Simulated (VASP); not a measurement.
GaN, 6 atoms in the cell. It takes space group Cm (No. 8, monoclinic). Conventional cell: a = 5.571 Å, b = 3.216 Å, c = 7.933 Å, α = 90.00°, β = 96.72°, γ = 90.00°. Within 2.6 Å of Ga (site symmetry m) lie 4 N at 1.97 Å. Within 2.6 Å of Ga (site symmetry m) lie 4 N at 1.97 Å. Within 2.6 Å of Ga (site symmetry m) lie 4 N at 1.97 to 2.18 Å. Within 2.6 Å of N (site symmetry m) lie 4 Ga at 1.97 to 2.18 Å. N (site symmetry m) has 4 Ga at 1.97 Å within 2.6 Å. N (site symmetry m) has 4 Ga at 1.97 Å within 2.6 Å.  This cell differs from its parent crystal: layers slid over each other.

```yaml
Program: VASP 6.6.1
Task: single point
Functional: PBE
Potentials_or_basis: VASP PAW PBE potentials, release 64 (Ga_d, N)
Cutoff: 520 eV
k_mesh: 10 × 10 × 4
Occupations: gaussian, width 0.05 eV
Spin: no spin polarisation
Dipole_correction: no
Further_INCAR_settings: ALGO = Normal; EDIFF = 1e-06; NBANDS = 36; ISYM = 0
```

Potentials or basis: VASP PAW PBE potentials, release 64 (Ga_d, N).

Command:

```bash
$ cat potpaw_PBE.64/Ga_d/POTCAR potpaw_PBE.64/N/POTCAR > POTCAR
$ mpirun -np 1 vasp_std > vasp.out
```

Hardware: 1 thread of Intel Xeon 8259CL, with other jobs on the host.

Q: How long does it take, and how much memory?

A: Run time: 7 min on 1 thread of Intel Xeon 8259CL, with other jobs on the host, peak memory 0.47 GiB. Counts: scf iterations 15, k points 204.
